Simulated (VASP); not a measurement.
# PtICl (P2_1/m) in VASP: a series of runs

The runs below take PtICl through single point, relaxation of cell and atoms, with PBE.

Everything below comes from runs of VASP 6.6.1. Logs are shortened: lines on timing, memory, paths and dates and some standing lists are left out, and cuts for length are marked.

### Step 1. The cell of the first run

Symmetry: P2_1/m, No. 11, monoclinic system. The conventional cell has a = 3.953 Å, b = 5.630 Å, c = 7.323 Å, α = 90.00°, β = 90.21°, γ = 90.00°. Pt (site symmetry m) has 2 Cl at 2.47 Å and 4 I at 2.77 to 2.82 Å within 3.3 Å. Within 3.7 Å of I (site symmetry m) lie 4 Pt at 2.77 to 2.82 Å and 1 Cl at 3.43 Å. Within 3.3 Å of Cl (site symmetry m) lie 2 Pt at 2.47 Å.

### Step 2. Single point, PBE

INCAR

```
PREC     = Accurate       # precision mode
ENCUT    = 520            # plane-wave cutoff, eV
EDIFF    = 1E-7           # SCF threshold, eV
ISMEAR   = 0              # smearing method
SIGMA    = 0.15           # smearing width, eV
LREAL    = F              # projectors in reciprocal space
LASPH    = T              # aspherical terms in the spheres
NELM     = 60             # most SCF steps
ALGO     = Normal         # electronic algorithm
ISIF     = 2              # what is computed and relaxed
LWAVE    = F              # write WAVECAR
LCHARG   = F              # write CHGCAR
GGA      = PE             # functional
NBANDS   = 33             # bands
```

KPOINTS

```
Automatic mesh
0
Gamma
  3 2 2
```

POSCAR

```
PtICl
1.0
    3.9532611806      0.0000000000      0.0121968527
    0.0000000000      5.6300033556      0.0000000000
   -0.0497412226      0.0000000000      7.3223452802
Pt I Cl
2 2 2
Direct
    0.2491795531      0.2500000000      0.3632732970
    0.7508204469      0.7500000000      0.6367267030
    0.7508348089      0.2500000000      0.6292804746
    0.2491651911      0.7500000000      0.3707195254
    0.7479208815      0.2500000000      0.1611578924
    0.2520791185      0.7500000000      0.8388421076
```

Potentials or basis: VASP PAW PBE potentials, release 64 (Pt, I, Cl).

Run with:

```bash
$ cat potpaw_PBE.64/Pt/POTCAR potpaw_PBE.64/I/POTCAR potpaw_PBE.64/Cl/POTCAR > POTCAR
$ mpirun -np 1 vasp_std > vasp.out
```

OUTCAR:

```text
PREC = Accurate
   ENCUT = 520
   EDIFF = 1E-7
   ISMEAR = 0
   LREAL = F
   LASPH = T
   NELM = 60
   ISIF = 2
   GGA = PE

 ion  position               nearest neighbor table
   1  0.249  0.250  0.363-   5 2.47   5 2.47   3 2.77   3 2.78   4 2.82   4 2.82
   2  0.751  0.750  0.637-   6 2.47   6 2.47   4 2.77   4 2.78   3 2.82   3 2.82
   3  0.751  0.250  0.629-   1 2.77   1 2.78   2 2.82   2 2.82
   4  0.249  0.750  0.371-   2 2.77   2 2.78   1 2.82   1 2.82
   5  0.748  0.250  0.161-   1 2.47   1 2.47
   6  0.252  0.750  0.839-   2 2.47   2 2.47

  LATTYP: Found a simple monoclinic cell.
 ALAT       =     3.9532799958
 B/A-ratio  =     1.4241347341
 C/A-ratio  =     1.8522629902
 COS(beta)  =    -0.0037077058

  Lattice vectors:

 A1 = (   3.9532611806,   0.0000000000,   0.0121968527)
 A2 = (   0.0000000000,   5.6300033556,   0.0000000000)
 A3 = (  -0.0497412226,   0.0000000000,   7.3223452802)

Analysis of symmetry for initial positions (statically):
=====================================================================
 Subroutine PRICEL returns:
 Original cell was already a primitive cell.

 Routine SETGRP: Setting up the symmetry group for a
 simple monoclinic supercell.

 Subroutine GETGRP returns: Found  4 space group operations
 (whereof  2 operations were pure point group operations)
 out of a pool of  4 trial point group operations.

The static configuration has the point symmetry S_2 .
 The point group associated with its full space group is C_2h.

Analysis of symmetry for dynamics (positions and initial velocities):
=====================================================================
 Subroutine PRICEL returns:
 Original cell was already a primitive cell.

 Routine SETGRP: Setting up the symmetry group for a
 simple monoclinic supercell.

 Subroutine GETGRP returns: Found  4 space group operations
 (whereof  2 operations were pure point group operations)
 out of a pool of  4 trial point group operations.

The dynamic configuration has the point symmetry S_2 .
 The point group associated with its full space group is C_2h.

 Subroutine INISYM returns: Found  4 space group operations
 (whereof  2 operations are pure point group operations),
 and found     1 'primitive' translations

----------------------------------------------------------------------------------------

                                     Primitive cell

  volume of cell :     162.9759

  direct lattice vectors                    reciprocal lattice vectors
     3.953261181  0.000000000  0.012196853     0.252950411  0.000000000  0.001718310
     0.000000000  5.630003356  0.000000000     0.000000000  0.177619788  0.000000000
    -0.049741223  0.000000000  7.322345280    -0.000421340  0.000000000  0.136565404

  length of vectors
     3.953279996  5.630003356  7.322514226     0.252956248  0.177619788  0.136566054

  position of ions in fractional coordinates (direct lattice)
     0.249179553  0.250000000  0.363273297
     0.750820447  0.750000000  0.636726703
     0.750834809  0.250000000  0.629280475
     0.249165191  0.750000000  0.370719525
     0.747920882  0.250000000  0.161157892
     0.252079118  0.750000000  0.838842108

  ion indices of the primitive-cell ions
   primitive index   ion index
                 1           1
                 2           2
                 3           3
                 4           4
                 5           5
                 6           6

----------------------------------------------------------------------------------------

 KPOINTS: Automatic mesh

Automatic generation of k-mesh.
 Grid dimensions read from file:
 generate k-points for:    3    2    2

 Generating k-lattice:

  Cartesian coordinates                     Fractional coordinates (reciprocal lattice)
     0.084316804  0.000000000  0.000572770     0.333333333  0.000000000  0.000000000
     0.000000000  0.088809894  0.000000000     0.000000000  0.500000000  0.000000000
    -0.000210670  0.000000000  0.068282702     0.000000000  0.000000000  0.500000000

  Length of vectors
     0.084318749  0.088809894  0.068283027

  Shift w.r.t. Gamma in fractional coordinates (k-lattice)
     0.000000000  0.000000000  0.000000000

 Subroutine IBZKPT returns following result:
 ===========================================

 Found      8 irreducible k-points:

 Following reciprocal coordinates:
            Coordinates               Weight
  0.000000  0.000000  0.000000      1.000000
  0.333333  0.000000 -0.000000      2.000000
  0.000000  0.500000  0.000000      1.000000
  0.333333  0.500000 -0.000000      2.000000
  0.000000  0.000000  0.500000      1.000000
  0.333333  0.000000  0.500000      2.000000
  0.000000  0.500000  0.500000      1.000000
  0.333333  0.500000  0.500000      2.000000
   k-points           NKPTS =      8   k-points in BZ     NKDIM =      8   number of bands    NBANDS=     33
   number of dos      NEDOS =    301   number of ions     NIONS =      6
   total plane-waves  NPLWV =  68040
   dimension x,y,z NGX =    30 NGY =   42 NGZ =   54
   dimension x,y,z NGXF=    60 NGYF=   84 NGZF=  108
   ions per type =               2   2   2
   NGX,Y,Z   is equivalent  to a cutoff of  12.62, 12.40, 12.26 a.u.
   NGXF,Y,Z  is equivalent  to a cutoff of  25.23, 24.80, 24.52 a.u.
 SYSTEM =  unknown system
   PREC   = accura    normal or accurate (medium, high low for compatibility)
   ISTART =      0    job   : 0-new  1-cont  2-samecut
   ICHARG =      2    charge: 1-file 2-atom 10-const
   ISPIN  =      1    spin polarized calculation?
   LNONCOLLINEAR =      F non collinear calculations
   LSORBIT =      F    spin-orbit coupling
   LASPH  =      T    aspherical Exc in radial PAW
   ENCUT  =  520.0 eV  38.22 Ry    6.18 a.u.   7.35 10.47 13.62*2*pi/ulx,y,z
   NELM   =     60;   NELMIN=  2; NELMDL= -5     # of ELM steps
   EDIFF  = 0.1E-06   stopping-criterion for ELM
   LREAL  =      F    real-space projection
   EDIFFG = 0.1E-05   stopping-criterion for IOM
   NSW    =      0    number of steps for IOM
   IBRION =     -1    ionic relax: 0-MD 1-quasi-New 2-CG
   NFREE  =      0    steps in history (QN), initial steepest desc. (CG)
   ISIF   =      2    stress and relaxation
   ISYM   =      2    0-nonsym 1-usesym 2-fastsym
   POTIM  = 0.5000    time-step for ionic-motion
   TEBEG  =    0.0;   TEEND  =   0.0 temperature during run
   PSTRESS=    0.0 pullay stress
   NELECT =      48.0000    total number of electrons
   NUPDOWN=      -1.0000    fix difference up-down
   EMIN   =  10.00;   EMAX   =-10.00  energy-range for DOS
   EFERMI =   0.00;   METHOD = LEGACY
   ISMEAR =     0;   SIGMA  =   0.15  broadening in eV -4-tet -1-fermi 0-gaus
   EFERMI_NEDOS =   21; number of points for ismear=-14 and -15
   IALGO  =     38    algorithm
   IMIX   =      4    mixing-type and parameters
     AMIX     =   0.40;   BMIX     =  1.00
     AMIX_MAG =   1.60;   BMIX_MAG =  1.00
  volume/ion in A,a.u.               =      27.16       183.30
  Fermi-wavevector in a.u.,A,eV,Ry     =   1.089216  2.058320 16.141842  1.186392
  Thomas-Fermi vector in A             =   2.225415
   LORBIT       =      0    0 simple, 1 ext, 2 COOP (PROOUT), +10 PAW based schemes
   GGA     = PE    functional components
   LHFCALC =     F    Hartree Fock is set to
   AEXX    =    0.0000 exact exchange contribution
   IVDW    =     0    specifies the selected vdW correction
   LEPSILON=     F    determine dielectric tensor
   LRPA    =     F    only Hartree local field effects (RPA)
 non-spin polarized calculation
 Gauss-broadening in eV      SIGMA  =   0.15
  energy-cutoff  :      520.00
  volume of cell :      162.98
 maximum number of plane-waves:      4409
 NGX is ok and might be reduce to    30
   NGX = 15   NGY = 21   NGZ = 27

 number of electron      47.9999997 magnetization

 Free energy of the ion-electron system (eV)
  ---------------------------------------------------
  ext. energy  EPLUGINS =         0.00000000
  ---------------------------------------------------
  free energy    TOTEN  =       -20.11243854 eV

  energy without entropy =      -20.06277892  energy(sigma->0) =      -20.08760873

 E-fermi :   4.9473     XC(G=0):  -9.1801

 val. band max:        4.8171494431   @ k =   0.3333   0.0000  -0.0000
 cond. band min:       4.9828708039   @ k =   0.3333   0.5000  -0.0000
 fundamental gap:      0.1657213608
 Fermi energy:         4.9472796035

 k-point     1 :       0.0000    0.0000    0.0000
  band No.  band energies     occupation
      1     -11.0611      2.00000
      2     -10.7967      2.00000
      3      -9.5120      2.00000
      4      -8.9909      2.00000
      5      -1.2273      2.00000
      6      -1.1823      2.00000
[... 25 lines left out ...]
     32      12.0015      0.00000
     33      12.1026      0.00000

 k-point     2 :       0.3333    0.0000   -0.0000
  band No.  band energies     occupation
      1     -10.8019      2.00000
      2     -10.7049      2.00000
      3      -9.3108      2.00000
      4      -8.9527      2.00000
      5      -1.2827      2.00000
      6      -0.9694      2.00000
[... 25 lines left out ...]
     32      11.8245      0.00000
     33      12.2090      0.00000

 k-point     3 :       0.0000    0.5000    0.0000
  band No.  band energies     occupation
      1     -10.8878      2.00000
      2     -10.8878      2.00000
      3      -9.2026      2.00000
      4      -9.2026      2.00000
      5      -1.8314      2.00000
      6      -1.8314      2.00000
[... 25 lines left out ...]
     32      11.0684      0.00000
     33      11.6081      0.00000

 k-point     4 :       0.3333    0.5000   -0.0000
  band No.  band energies     occupation
      1     -10.7391      2.00000
      2     -10.7391      2.00000
      3      -9.0098      2.00000
      4      -9.0098      2.00000
      5      -1.9351      2.00000
      6      -1.9351      2.00000
[... 25 lines left out ...]
     32      10.1926      0.00000
     33      12.0654      0.00000

 k-point     5 :       0.0000    0.0000    0.5000
  band No.  band energies     occupation
      1     -10.9578      2.00000
      2     -10.8856      2.00000
      3      -9.5516      2.00000
      4      -8.9951      2.00000
      5      -1.0176      2.00000
      6      -0.8685      2.00000
[... 25 lines left out ...]
     32      12.2099      0.00000
     33      12.9582      0.00000

 k-point     6 :       0.3333    0.0000    0.5000
  band No.  band energies     occupation
      1     -10.7522      2.00000
      2     -10.7413      2.00000
      3      -9.3393      2.00000
      4      -8.9532      2.00000
      5      -1.1888      2.00000
      6      -0.9329      2.00000
[... 25 lines left out ...]
     32      12.2549      0.00000
     33      12.6024      0.00000

 k-point     7 :       0.0000    0.5000    0.5000
  band No.  band energies     occupation
      1     -10.8726      2.00000
      2     -10.8726      2.00000
      3      -9.2371      2.00000
      4      -9.2371      2.00000
      5      -1.6688      2.00000
      6      -1.6688      2.00000
[... 25 lines left out ...]
     32      10.7452      0.00000
     33      11.9104      0.00000

 k-point     8 :       0.3333    0.5000    0.5000
  band No.  band energies     occupation
      1     -10.7326      2.00000
      2     -10.7326      2.00000
      3      -9.0250      2.00000
      4      -9.0250      2.00000
      5      -1.8853      2.00000
      6      -1.8853      2.00000
[... 25 lines left out ...]
     32      10.8793      0.00000
     33      12.3288      0.00000

------------------------ aborting loop because EDIFF is reached ----------------------------------------

  FORCE on cell =-STRESS in cart. coord.  units (eV):
  Direction    XX          YY          ZZ          XY          YZ          ZX
  --------------------------------------------------------------------------------------
  -------------------------------------------------------------------------------------
  Total       -0.2497341     -0.0350054     -0.2167342      0.0000000      0.0000000      0.0017405
  in kB       -2.4550766     -0.3441298     -2.1306625      0.0000000      0.0000000      0.0171106
  external PRESSURE =      -1.6432896 kB  Pullay stress =       0.0000000 kB

 VOLUME and BASIS-vectors are now :
 -----------------------------------------------------------------------------
  energy-cutoff  :      520.00
  volume of cell :      162.98
      direct lattice vectors                 reciprocal lattice vectors
     3.953261181  0.000000000  0.012196853     0.252950411  0.000000000  0.001718310
     0.000000000  5.630003356  0.000000000     0.000000000  0.177619788  0.000000000
    -0.049741223  0.000000000  7.322345280    -0.000421340  0.000000000  0.136565404

 POSITION                                       TOTAL-FORCE (eV/Angst)
 -----------------------------------------------------------------------------------
      0.96700      1.40750      2.66305        -0.000782      0.000000      0.015305
      2.93652      4.22250      4.67149         0.000782      0.000000     -0.015305
      2.93694      1.40750      4.61697        -0.000969      0.000000     -0.011968
      0.96658      4.22250      2.71758         0.000969      0.000000      0.011968
      2.94871      1.40750      1.18918         0.001680      0.000000      0.008327
      0.95481      4.22250      6.14537        -0.001680      0.000000     -0.008327
 -----------------------------------------------------------------------------------
    total drift:                               -0.000000     -0.000000      0.000000

  FREE ENERGIE OF THE ION-ELECTRON SYSTEM (eV)
  ---------------------------------------------------
  free  energy   TOTEN  =       -20.1124385419 eV

  energy  without entropy=      -20.0627789220  energy(sigma->0) =      -20.08760873
```

It took 90 s on 1 thread of Intel Xeon 8259CL, shared host; peak memory 0.27 GiB.

Results:

```
Free energy            : -20.1124 eV
Pressure               : -0.2 GPa
Largest force          : 0.015 eV/Å
Band gap on the k mesh : zero (band 24 reaches 5.51 eV, above the bottom of band 25 at 4.48 eV)
```

Forces in eV/Å, atoms in the order of the input:
```
Pt  -0.001  0.000  0.015
Pt   0.001  0.000 -0.015
I   -0.001  0.000 -0.012
I    0.001  0.000  0.012
Cl   0.002  0.000  0.008
Cl  -0.002  0.000 -0.008
```

Caveat: the k points lie up to 0.56 Å⁻¹ apart; spin-orbit coupling is left out, which moves the levels of the heavy elements.

### Step 3. Relaxation of cell and atoms, PBE

This run uses another cell than the first one, of 27.96 Å³/atom, 1.029 times its volume.

INCAR

```
SYSTEM = PtICl
ALGO     = Normal         ! electronic algorithm
EDIFF    = 1E-7           ! SCF threshold, eV
EDIFFG   = -0.08          ! ionic threshold
ENCUT    = 600            ! plane-wave cutoff, eV
GGA      = PE             ! functional
IBRION   = 2              ! ionic algorithm
ISIF     = 3              ! what is computed and relaxed
ISMEAR   = 0              ! smearing method
LASPH    = .True.         ! aspherical terms in the spheres
LCHARG   = .False.        ! write CHGCAR
LREAL    = .False.        ! projectors in reciprocal space
LWAVE    = .False.        ! write WAVECAR
NELM     = 100            ! most SCF steps
NSW      = 36             ! ionic steps
PREC     = Accurate       ! precision mode
SIGMA    = 0.15           ! smearing width, eV
```

KPOINTS

```
k-points
0
Gamma
  3 2 2
  0 0 0
```

POSCAR

```
PtICl
1.0
    3.8118801600      0.0000000000      0.0000000000
    0.0000000000      5.3361516300      0.0000000000
   -0.0734054900      0.0000000000      8.2466761500
Pt I Cl
2 2 2
Direct
    0.2487102900      0.2500000000      0.3941482900
    0.7512897100      0.7500000000      0.6058517100
    0.7532644400      0.2500000000      0.6254183100
    0.2467355600      0.7500000000      0.3745816900
    0.7438560300      0.2500000000      0.1602881600
    0.2561439700      0.7500000000      0.8397118400
```

Potentials or basis: VASP PAW PBE potentials, release 64 (Pt, I, Cl).

Run with:

```bash
$ cat potpaw_PBE.64/Pt/POTCAR potpaw_PBE.64/I/POTCAR potpaw_PBE.64/Cl/POTCAR > POTCAR
$ mpirun -np 1 vasp_std > vasp.out
```

Wall time 12 min (1 thread of Intel Xeon 8259CL, shared host); peak memory 0.35 GiB.

It converged, with:

```
Free energy                            : -20.1011 eV
Relaxed volume                         : 28.18 Å³/atom
Relaxed cell                           : a = 3.956 Å, b = 5.623 Å, c = 7.603 Å, α = 90.00°, β = 90.46°, γ = 90.00°
Space group after relaxing (to 0.05 Å) : P2_1/m (No. 11)
Energy gained by relaxing              : 154.4 meV/atom
Ionic steps                            : 10
Pressure after relaxing                : -0.1 GPa
Largest force after relaxing           : 0.032 eV/Å
Band gap on the k mesh                 : zero (band 24 reaches 5.13 eV, above the bottom of band 25 at 4.15 eV)
```

Forces in eV/Å, atoms in the order of the input:
```
Pt   0.000  0.000 -0.001
Pt   0.000  0.000  0.001
I   -0.004  0.000  0.013
I    0.004  0.000 -0.013
Cl   0.001  0.000 -0.032
Cl  -0.001  0.000  0.032
```

Stress tensor (GPa, compression positive):
```
-0.11  0.00  0.01
 0.00  0.12  0.00
 0.01  0.00 -0.20
```

The path:
| step | energy change (eV) | largest force (eV/Å) | pressure (GPa) | volume (Å³) |
| --- | --- | --- | --- | --- |
| 1 | 0.0000 | 1.5639 | 1.57 | 167.74 |
| 2 | -0.6255 | 1.0921 | -1.37 | 174.03 |
| 3 | -0.6856 | 0.8036 | -1.81 | 176.89 |
| 4 | -0.8485 | 0.4244 | 0.69 | 169.79 |
| 5 | -0.8485 | 0.4359 | 0.76 | 169.63 |
| 6 | -0.9176 | 0.1326 | -0.52 | 170.67 |
| 7 | -0.9215 | 0.0890 | -0.35 | 170.49 |
| 8 | -0.9250 | 0.0921 | 0.15 | 168.90 |
| 9 | -0.9250 | 0.0921 | 0.12 | 168.97 |
| 10 | -0.9261 | 0.0318 | -0.06 | 169.11 |

Final structure:
```
Pt I Cl
1.0
     3.95615    0.00000    0.00375
     0.00000    5.62264    0.00000
    -0.06844    0.00000    7.60233
Pt I Cl
2 2 2
Cartesian
  0.9549 1.4057 2.8033
  2.9328 4.2170 4.8028
  2.9345 1.4057 4.7514
  0.9532 4.2170 2.8546
  2.9322 1.4057 1.3313
  0.9555 4.2170 6.2748
```

Levels at points of the mesh, in eV from the Fermi level:
```tsv
k point	band 21	band 22	band 23	band 24	band 25	band 26	band 27	band 28
(0.00, 0.00, 0.00)	-1.93	-1.84	-1.80	-1.60	0.33	0.57	2.07	2.23
(0.00, 0.50, 0.00)	-1.68	-1.68	0.61	0.61	0.66	0.66	3.51	3.51
(0.00, 0.00, 0.50)	-2.15	-1.87	-1.86	-1.53	0.24	0.56	2.43	3.08
(0.00, 0.50, 0.50)	-1.89	-1.89	0.55	0.55	0.84	0.84	4.04	4.04
```

Caveat: the k points lie up to 0.56 Å⁻¹ apart in the final cell; spin-orbit coupling is left out, which moves the levels of the heavy elements; the relaxation stopped at a loose force limit of 0.08 eV/Å, so its end isn't a converged minimum.
